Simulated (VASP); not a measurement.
HfTi2S4:

```xyz
7
Lattice="3.3785 -0.0508 -0.0386 -1.7333 2.9319 -0.0353 -0.1481 -0.2417 12.8414" Properties=species:S:1:pos:R:3 pbc="T T T"
Hf    0.0031    0.0645    0.0160
Ti   -1.8052    2.7297    9.4744
Ti   -0.0649   -0.1205    3.3345
S     1.5718    0.7055   11.1196
S    -0.1108    1.9379    1.6175
S     1.6371    0.8006    4.7691
S    -0.1183    1.8514    8.0100
```

- Program: VASP 6.6.1
- Task: relaxation of cell and atoms
- Functional: PBE
- Potentials or basis: VASP PAW PBE potentials, release 64 (Hf_pv, Ti_sv, S)
- Cutoff: 600 eV
- k mesh: 6 × 6 × 2
- Occupations: gaussian, width 0.2 eV
- Spin: no spin polarisation

At the start: pressure 0.3 GPa; volume 18.00 Å³/atom.

**Question.** How do energy, volume and symmetry change on relaxing?

**Answer.** Over 12 steps the energy falls by 41.2 meV/atom and the volume is 18.17 Å³/atom (+0.9 %); space group P1 (No. 1, to 0.1 Å) before, P-3m1 (No. 164, to 0.1 Å).

Step by step:
```tsv
step	energy change (eV)	largest force (eV/Å)	pressure (GPa)	volume (Å³)
1	0.0000	0.9744	0.27	126.00
2	-0.2464	0.4294	0.61	126.44
3	-0.2465	0.4285	0.63	126.45
4	-0.2729	0.2576	-0.52	127.79
5	-0.2752	0.2020	-1.06	128.42
6	-0.2817	0.2216	0.56	126.72
7	-0.2829	0.1438	0.12	127.20
8	-0.2868	0.0776	0.04	127.04
9	-0.2874	0.0624	0.00	126.95
10	-0.2880	0.0316	0.07	126.93
11	-0.2881	0.0296	0.10	126.92
12	-0.2882	0.0226	-0.11	127.18
```

Final structure:
```cif
data_structure
_symmetry_space_group_name_H-M 'P 1'
_symmetry_Int_Tables_number 1
_cell_length_a 3.3732
_cell_length_b 3.3736
_cell_length_c 12.9021
_cell_angle_alpha 89.811
_cell_angle_beta 89.839
_cell_angle_gamma 119.982
_cell_volume 127.18
loop_
_atom_site_label
_atom_site_type_symbol
_atom_site_fract_x
_atom_site_fract_y
_atom_site_fract_z
_atom_site_occupancy
Hf1 Hf 0.00037 0.00160 0.00000 1
Ti1 Ti 0.00592 0.00578 0.73706 1
Ti2 Ti 0.99378 0.99262 0.26292 1
S1 S 0.66969 0.33776 0.86660 1
S2 S 0.33038 0.66406 0.13343 1
S3 S 0.65796 0.32337 0.37043 1
S4 S 0.34190 0.67481 0.62957 1
```

Caveat: the k points lie up to 0.36 Å⁻¹ apart in the final cell, too coarse for converged energies and pressures of a metal.

Cost: the PBE cell relaxation behind this (7 atoms in its input) needed 27 min on one MPI rank of AMD EPYC 7R13 (Zen 3). Command: `mpirun -np 1 vasp_std > vasp.out`. The host was shared, so the time is rough.
